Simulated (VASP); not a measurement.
Here is a VASP 6.6.1 calculation.

INCAR

```
SYSTEM = TeO
PREC = Accurate
ENCUT = 600
EDIFF = 1E-6
ISMEAR = 0
SIGMA = 0.2
LREAL = .FALSE.
LASPH = .TRUE.
NELM = 120
ALGO = Normal
ISIF = 2
LWAVE = .FALSE.
LCHARG = .TRUE.
GGA = PE
LELF = .TRUE.
LVHAR = .TRUE.
NBANDS = 20
GGA_COMPAT = .FALSE.
```

Contents of KPOINTS:

```
regular mesh
0
G
  5 5 5
  0 0 0
```

POSCAR

```
TeO
1.0
    0.0000000000      3.1962249724      3.1962249724
    3.1962249724      0.0000000000      3.1962249724
    3.1962249724      3.1962249724      0.0000000000
Te O
2 2
Direct
    0.5000000000      0.5000000000      0.5000000000
    0.7500000000      0.7500000000      0.7500000000
    0.0000000000      0.0000000000      0.0000000000
    0.2500000000      0.2500000000      0.2500000000
```

Potentials or basis: VASP PAW PBE potentials, release 64 (Te, O).

Command:

```console
$ cat potpaw_PBE.64/Te/POTCAR potpaw_PBE.64/O/POTCAR > POTCAR
$ mpirun -np 1 vasp_std > vasp.out
```

Predict the band gap on the k mesh.

zero (bands 12 and 13 overlap by 1.98 eV).

What does it give for the pressure?

-0.7 GPa.

Caveat: spin-orbit coupling is left out, which moves the levels of the heavy elements.

Timing: the PBE single point behind this (4 atoms in its input) took 36 s (wall time) on one MPI rank of Intel Xeon 8481C. The host was shared, so the time is rough.
